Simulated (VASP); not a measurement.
A run of VASP 6.6.1 is set up as follows.

Contents of INCAR:

```
SYSTEM = PbS
PREC = Accurate
ENCUT = 520
EDIFF = 1E-6
ISMEAR = -1
SIGMA = 0.05
LREAL = .False.
LASPH = .True.
NELM = 100
ALGO = Normal
ISIF = 2
LWAVE = .False.
LCHARG = .False.
GGA = RE
NBANDS = 28
```

The input KPOINTS:

```
regular mesh
0
Gamma
  7 7 6
  0 0 0
```

The input POSCAR:

```
PbS
1.0
    2.1073236324     -6.0701387599      0.0000000000
    2.1073236324      6.0701387599      0.0000000000
    0.0000000000      0.0000000000      4.3356342523
Pb S
2 2
Direct
    0.1305633500      0.8694366500      0.2500000000
    0.8694366500      0.1305633500      0.7500000000
    0.3547970900      0.6452029100      0.2500000000
    0.6452029100      0.3547970900      0.7500000000
```

Potentials or basis: VASP PAW PBE potentials, release 64 (Pb_d, S).

Command:

```console
$ cat potpaw_PBE.64/Pb_d/POTCAR potpaw_PBE.64/S/POTCAR > POTCAR
$ mpirun -np 1 vasp_std > vasp.out
```

Question: Estimate the pressure.

Answer: 0.3 GPa.

Question: Estimate the band gap on the k mesh.

Answer: 1.38 eV (least direct gap 1.49 eV).

Question: Predict the largest force.

Answer: 0.145 eV/Å.

Forces in eV/Å, atoms in the order of the input:
```
Pb   0.000 -0.145  0.000
Pb   0.000  0.145  0.000
S    0.000  0.018  0.000
S    0.000 -0.018  0.000
```

Caveat: the PAW data sets were made with another functional, which shifts forces and pressure a little; spin-orbit coupling is left out, which moves the levels of the heavy elements. A k mesh can miss the band edges.

The revPBE single point behind this (4 atoms in its input) needed 2.1 min on one MPI rank of AMD EPYC 9R45 (Zen 5). The host was shared with other jobs.
